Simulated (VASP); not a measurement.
# SiC (P6_3mc) in VASP: notebook

The runs below take SiC through single point, with PBE, r2SCAN.

Everything below comes from runs of VASP 6.6.1. Logs are shortened: lines on timing, memory, paths and dates and some standing lists are left out, and cuts for length are marked.

**1. The cell of the first run**

The structure is hexagonal, space group P6_3mc (No. 186). The conventional cell has a = 3.094 Å, b = 3.094 Å, c = 10.129 Å, α = 90.00°, β = 90.00°, γ = 120.00°. Within 2.5 Å of Si (site symmetry 3m) lie 4 C at 1.90 Å. Within 2.5 Å of Si (site symmetry 3m) lie 4 C at 1.89 to 1.90 Å. Within 2.5 Å of C (site symmetry 3m) lie 4 Si at 1.89 to 1.90 Å. Within 2.5 Å of C (site symmetry 3m) lie 4 Si at 1.90 Å.

**2. Single point, PBE**

Input file INCAR:

```
PREC = Accurate ; ENCUT = 600
EDIFF = 1E-6 ; ISMEAR = 0
SIGMA = 0.01 ; LREAL = F
LASPH = T ; NELM = 120
ALGO = Normal ; ISIF = 2
LWAVE = F ; LCHARG = T
GGA = PE ; LELF = T
LVHAR = T ; NBANDS = 26
GGA_COMPAT = F
```

Input file KPOINTS:

```
regular mesh
0
Gamma
  10 10 3
```

Input file POSCAR:

```
SiC
1.0
    3.0939615128      0.0000000290      0.0000000000
   -1.5469807815      2.6794492539      0.0000000000
    0.0000000000      0.0000000000     10.1287833594
Si C
4 4
Direct
    0.6666666666      0.3333333332      0.9378448601
    0.3333333334      0.6666666666      0.4378448600
    0.0000000000      0.0000000000      0.6879001300
    0.0000000000      0.0000000000      0.1879001300
    0.6666666666      0.3333333332      0.7498071200
    0.3333333334      0.6666666666      0.2498071200
    0.0000000000      0.0000000000      0.5004468900
    0.0000000000      0.0000000000      0.0004468900
```

Potentials or basis: VASP PAW PBE potentials, release 64 (Si, C).

Launch:

```bash
$ cat potpaw_PBE.64/Si/POTCAR potpaw_PBE.64/C/POTCAR > POTCAR
$ mpirun -np 1 vasp_std > vasp.out
```

OUTCAR:

```text
PREC = Accurate
   ENCUT = 600
   EDIFF = 1E-6
   ISMEAR = 0
   LREAL = F
   LASPH = T
   NELM = 120
   ISIF = 2
   GGA = PE

 ion  position               nearest neighbor table
   1  0.667  0.333  0.938-   8 1.90   8 1.90   8 1.90   5 1.90   3 3.10   3 3.10   3 3.10   4 3.10
                             4 3.10   4 3.10
   2  0.333  0.667  0.438-   7 1.90   7 1.90   7 1.90   6 1.90   4 3.10   4 3.10   4 3.10   3 3.10
                             3 3.10   3 3.10
   3  0.000  0.000  0.688-   5 1.89   5 1.89   5 1.89   7 1.90   1 3.10   1 3.10   1 3.10   2 3.10
                             2 3.10   2 3.10
   4  0.000  0.000  0.188-   6 1.89   6 1.89   6 1.89   8 1.90   2 3.10   2 3.10   2 3.10   1 3.10
                             1 3.10   1 3.10
   5  0.667  0.333  0.750-   3 1.89   3 1.89   3 1.89   1 1.90
   6  0.333  0.667  0.250-   4 1.89   4 1.89   4 1.89   2 1.90
   7  0.000  0.000  0.500-   2 1.90   2 1.90   2 1.90   3 1.90
   8  0.000  0.000  0.000-   1 1.90   1 1.90   1 1.90   4 1.90

  LATTYP: Found a hexagonal cell.
 ALAT       =     3.0939615128
 C/A-ratio  =     3.2737263594

  Lattice vectors:

 A1 = (   3.0939615128,   0.0000000290,   0.0000000000)
 A2 = (  -1.5469807815,   2.6794492539,   0.0000000000)
 A3 = (   0.0000000000,   0.0000000000,  10.1287833594)

Analysis of symmetry for initial positions (statically):
=====================================================================
 Subroutine PRICEL returns:
 Original cell was already a primitive cell.

 Routine SETGRP: Setting up the symmetry group for a
 hexagonal supercell.

 Subroutine GETGRP returns: Found 12 space group operations
 (whereof  6 operations were pure point group operations)
 out of a pool of 24 trial point group operations.

The static configuration has the point symmetry C_3v.
 The point group associated with its full space group is C_6v.

Analysis of symmetry for dynamics (positions and initial velocities):
=====================================================================
 Subroutine PRICEL returns:
 Original cell was already a primitive cell.

 Routine SETGRP: Setting up the symmetry group for a
 hexagonal supercell.

 Subroutine GETGRP returns: Found 12 space group operations
 (whereof  6 operations were pure point group operations)
 out of a pool of 24 trial point group operations.

The dynamic configuration has the point symmetry C_3v.
 The point group associated with its full space group is C_6v.

 Subroutine INISYM returns: Found 12 space group operations
 (whereof  6 operations are pure point group operations),
 and found     1 'primitive' translations

[... 116 lines left out ...]
   PSTRESS=    0.0 pullay stress
   NELECT =      32.0000    total number of electrons
   NUPDOWN=      -1.0000    fix difference up-down
   EMIN   =  10.00;   EMAX   =-10.00  energy-range for DOS
   EFERMI =   0.00;   METHOD = LEGACY
   ISMEAR =     0;   SIGMA  =   0.01  broadening in eV -4-tet -1-fermi 0-gaus
   EFERMI_NEDOS =   21; number of points for ismear=-14 and -15
   IALGO  =     38    algorithm
   IMIX   =      4    mixing-type and parameters
     AMIX     =   0.40;   BMIX     =  1.00
     AMIX_MAG =   1.60;   BMIX_MAG =  1.00
  volume/ion in A,a.u.               =      10.50        70.83
  Fermi-wavevector in a.u.,A,eV,Ry     =   1.186913  2.242940 19.167379  1.408763
  Thomas-Fermi vector in A             =   2.323076
   LORBIT       =      0    0 simple, 1 ext, 2 COOP (PROOUT), +10 PAW based schemes
   GGA     = PE    functional components
   LHFCALC =     F    Hartree Fock is set to
   AEXX    =    0.0000 exact exchange contribution
   IVDW    =     0    specifies the selected vdW correction
   LEPSILON=     F    determine dielectric tensor
   LRPA    =     F    only Hartree local field effects (RPA)
 non-spin polarized calculation
 Gauss-broadening in eV      SIGMA  =   0.01
  energy-cutoff  :      600.00
  volume of cell :       83.97
 maximum number of plane-waves:      2824
 NGX is ok and might be reduce to    28

 number of electron      32.0000000 magnetization

 Free energy of the ion-electron system (eV)
  ---------------------------------------------------
  ext. energy  EPLUGINS =         0.00000000
  ---------------------------------------------------
  free energy    TOTEN  =       -60.25425526 eV

  energy without entropy =      -60.25425526  energy(sigma->0) =      -60.25425526

 E-fermi :   8.0795     XC(G=0): -11.2904

 val. band max:        8.0118752238   @ k =   0.0000   0.0000   0.0000
 cond. band min:      10.2352474529   @ k =   0.5000   0.0000   0.0000
 fundamental gap:      2.2233722291
 Fermi energy:         8.0794740655

 k-point     1 :       0.0000    0.0000    0.0000
  band No.  band energies     occupation
      1      -7.3547      2.00000
      2      -6.1914      2.00000
      3      -6.1556      2.00000
      4      -3.8422      2.00000
      5      -0.5163      2.00000
      6       3.6593      2.00000
[... 685 lines left out ...]
     25      15.8795      0.00000
     26      16.7826      0.00000

 [... further k-points ...]

------------------------ aborting loop because EDIFF is reached ----------------------------------------

  FORCE on cell =-STRESS in cart. coord.  units (eV):
  Direction    XX          YY          ZZ          XY          YZ          ZX
  --------------------------------------------------------------------------------------
  -------------------------------------------------------------------------------------
  Total       -0.0801127     -0.0801127     -0.0772360     -0.0000000      0.0000000      0.0000000
  in kB       -1.5286005     -1.5286005     -1.4737128     -0.0000000      0.0000000      0.0000000
  external PRESSURE =      -1.5103046 kB  Pullay stress =       0.0000000 kB

 VOLUME and BASIS-vectors are now :
 -----------------------------------------------------------------------------
  energy-cutoff  :      600.00
  volume of cell :       83.97
      direct lattice vectors                 reciprocal lattice vectors
     3.093961513  0.000000029  0.000000000     0.323210224  0.186605514  0.000000000
    -1.546980782  2.679449254  0.000000000    -0.000000003  0.373211022  0.000000000
     0.000000000  0.000000000 10.128783359     0.000000000  0.000000000  0.098728541

 POSITION                                       TOTAL-FORCE (eV/Angst)
 -----------------------------------------------------------------------------------
      1.54698      0.89315      9.49923         0.000000      0.000000      0.001027
     -0.00000      1.78630      4.43484        -0.000000      0.000000      0.001027
      0.00000      0.00000      6.96759         0.000000      0.000000     -0.001203
      0.00000      0.00000      1.90320        -0.000000      0.000000     -0.001203
      1.54698      0.89315      7.59463        -0.000000      0.000000     -0.000118
     -0.00000      1.78630      2.53024         0.000000     -0.000000     -0.000118
      0.00000      0.00000      5.06892         0.000000     -0.000000      0.000295
      0.00000      0.00000      0.00453        -0.000000      0.000000      0.000295
 -----------------------------------------------------------------------------------
    total drift:                               -0.000000      0.000000     -0.000950

  FREE ENERGIE OF THE ION-ELECTRON SYSTEM (eV)
  ---------------------------------------------------
  free  energy   TOTEN  =       -60.2542552593 eV

  energy  without entropy=      -60.2542552593  energy(sigma->0) =      -60.25425526
```

OSZICAR:

```text
N       E                     dE             d eps       ncg     rms          rms(c)
DAV:   1     0.816645684659E+02    0.81665E+02   -0.15869E+04  1456   0.125E+03
DAV:   2    -0.597922763213E+02   -0.14146E+03   -0.13087E+03  1924   0.200E+02
DAV:   3    -0.674090425329E+02   -0.76168E+01   -0.75586E+01  1956   0.429E+01
DAV:   4    -0.675099859847E+02   -0.10094E+00   -0.10076E+00  1896   0.571E+00
DAV:   5    -0.675117892459E+02   -0.18033E-02   -0.18023E-02  1912   0.738E-01    0.173E+01
DAV:   6    -0.604309223001E+02    0.70809E+01   -0.19188E+01  1860   0.191E+01    0.776E+00
DAV:   7    -0.602874354881E+02    0.14349E+00   -0.20559E+00  2008   0.641E+00    0.335E+00
DAV:   8    -0.602566147573E+02    0.30821E-01   -0.11015E-01  1764   0.159E+00    0.102E+00
DAV:   9    -0.602536544174E+02    0.29603E-02   -0.17418E-02  1824   0.711E-01    0.161E-01
DAV:  10    -0.602541601653E+02   -0.50575E-03   -0.14848E-03  1914   0.189E-01    0.795E-02
DAV:  11    -0.602542522393E+02   -0.92074E-04   -0.21155E-04  1696   0.890E-02    0.164E-02
DAV:  12    -0.602542542604E+02   -0.20211E-05   -0.89029E-06  1876   0.162E-02    0.645E-03
DAV:  13    -0.602542552593E+02   -0.99890E-06   -0.66503E-07  1330   0.455E-03
   1 F= -.60254255E+02 E0= -.60254255E+02  d E =-.536712E-24
```

stdout:

```text
POSCAR found type information on POSCAR SiC
 POSCAR found :  2 types and       8 ions
 scaLAPACK will be used
 LDA part: xc-table for (Slater+PW92), standard interpolation
 POSCAR, INCAR and KPOINTS ok, starting setup
 FFT: planning ... GRIDC
 FFT: planning ... GRID_SOFT
 FFT: planning ... GRID
 WAVECAR not read
 entering main loop
```

Run time: 66 s. Hardware: 1 thread of Intel Xeon Platinum 8259CL at 2.50GHz (Skylake/Cascade Lake), shared host; peak memory 0.25 GiB.

What came out:

| Property | Result |
| --- | --- |
| Free energy | -60.2543 eV |
| Pressure | -0.2 GPa |
| Band gap on the k mesh | 2.22 eV (least direct gap 3.34 eV) |

Levels at points of the mesh, in eV from the valence-band top:
```csv
k point,band 12,band 13,band 14,band 15,band 16,band 17,band 18,band 19,band 20,band 21
"(0.00, 0.00, 0.00)",-0.58,-0.58,-0.05,0.00,0.00,4.96,5.54,6.12,6.18,6.88
"(0.50, 0.00, 0.00)",-2.37,-2.34,-2.20,-1.56,-1.12,2.22,2.34,4.18,4.66,5.23
```

**3. Single point, PBE**

Input file INCAR:

```
SYSTEM = SiC
PREC = Accurate ; ENCUT = 600
EDIFF = 1E-6 ; ISMEAR = -1
SIGMA = 0.01 ; LREAL = .False.
LASPH = .True. ; NELM = 120
ALGO = Normal ; ISIF = 2
LWAVE = .False. ; LCHARG = .True.
GGA = PE ; LELF = .True.
LVHAR = .True. ; NBANDS = 26
GGA_COMPAT = .False.
```

Input file KPOINTS:

```
Automatic mesh
0
Gamma
  10 10 3
  0 0 0
```

POSCAR is that of step 2.

Potentials or basis: VASP PAW PBE potentials, release 64 (Si, C).

Launch:

```bash
$ cat potpaw_PBE.64/Si/POTCAR potpaw_PBE.64/C/POTCAR > POTCAR
$ mpirun -np 1 vasp_std > vasp.out
```

Wall time 67 s (1 thread of Intel Xeon Platinum 8259CL at 2.50GHz (Skylake/Cascade Lake), shared host); peak memory 0.26 GiB.

It converged, with:

* Free energy: -60.2543 eV
* Pressure: -0.2 GPa
* Band gap on the k mesh: 2.22 eV (least direct gap 3.34 eV)

Levels at points of the mesh, in eV from the valence-band top:
```tsv
k point	band 14	band 15	band 16	band 17	band 18	band 19
(0.00, 0.00, 0.00)	-0.05	0.00	0.00	4.96	5.54	6.12
(0.50, 0.00, 0.00)	-2.20	-1.56	-1.12	2.22	2.34	4.18
```

**4. Single point, r2SCAN**

POSCAR is that of step 3.

Input file INCAR.step1:

```
ALGO = Normal
EDIFF = 1E-5
ENCUT = 660
GGA = PE
GGA_COMPAT = False
ISMEAR = -1
LASPH = True
LCHARG = False
LREAL = False
LWAVE = True
NBANDS = 26
NELM = 120
PREC = Accurate
SIGMA = 0.01
```

Input file INCAR.step2:

```
ALGO = Normal
EDIFF = 1E-6
ENCUT = 660
GGA_COMPAT = False
ISIF = 2
ISMEAR = -1
ISTART = 1
LASPH = True
LCHARG = True
LELF = True
LMIXTAU = True
LREAL = False
LVHAR = True
LWAVE = False
METAGGA = R2SCAN
NBANDS = 26
NELM = 120
PREC = Accurate
SIGMA = 0.01
```

Input file KPOINTS:

```
k-points
0
Gamma
  10 10 3
```

Launch:

```bash
$ cat potpaw_PBE.64/Si/POTCAR potpaw_PBE.64/C/POTCAR > POTCAR
$ cp INCAR.step1 INCAR
$ mpirun -np 1 vasp_std > vasp.out
$ cp INCAR.step2 INCAR
$ mpirun -np 1 vasp_std > vasp.out
```

Run time: 5.2 min. Hardware: 1 thread of Intel Xeon Platinum 8259CL at 2.50GHz (Skylake/Cascade Lake), shared host; peak memory 0.3 GiB.

Results (log left out):

```
Free energy            : -77.3101 eV
Pressure               : -3.9 GPa
Largest force          : 0.005 eV/Å
Band gap on the k mesh : 2.60 eV (least direct gap 3.78 eV)
```

Forces on the atoms (eV/Å):
```
Si   0.000  0.000  0.005
Si   0.000  0.000  0.005
Si   0.000  0.000 -0.005
Si   0.000  0.000 -0.005
C    0.000  0.000 -0.004
C    0.000  0.000 -0.004
C    0.000  0.000  0.005
C    0.000  0.000  0.005
```

Stress tensor (GPa, compression positive):
```
-3.91  0.00  0.00
 0.00 -3.91  0.00
 0.00  0.00 -3.79
```

Levels at points of the mesh, in eV from the valence-band top:
| k point | band 14 | band 15 | band 16 | band 17 | band 18 | band 19 |
| --- | --- | --- | --- | --- | --- | --- |
| (0.00, 0.00, 0.00) | -0.05 | 0.00 | 0.00 | 5.52 | 6.11 | 6.70 |
| (0.50, 0.00, 0.00) | -2.31 | -1.63 | -1.17 | 2.60 | 2.75 | 4.67 |

Caveat: the cell stands under tension; the PAW data sets were made with another functional, which shifts forces and pressure a little. A k mesh can miss the band edges.

**5. Overview**

| level | cutoff (eV) | smearing | gap on the mesh (eV) | pressure (GPa) |
| --- | --- | --- | --- | --- |
| PBE | 600 | gaussian 0.01 eV | 2.22 | -0.2 |
| PBE | 600 | fermi-dirac 0.01 eV | 2.22 | -0.2 |
| r2SCAN | 660 | fermi-dirac 0.01 eV | 2.60 | -3.9 |

Alike in all rows: task single point; potentials or basis VASP PAW PBE potentials, release 64 (Si, C); no spin polarisation; cell as given; k mesh 10 × 10 × 3.

On the cell as given the gap runs from 2.22 eV (PBE) to 2.60 eV (r2SCAN). The pressure there spans -3.9 GPa (r2SCAN) to -0.2 GPa (PBE); a positive pressure means that this level wants a larger cell, a negative one a smaller.

Caveats: the cell stands under tension (at least some runs); the PAW data sets were made with another functional, which shifts forces and pressure a little (at least some runs).

Total energies depend on the potentials used, so only differences within one code and one set of settings carry meaning.
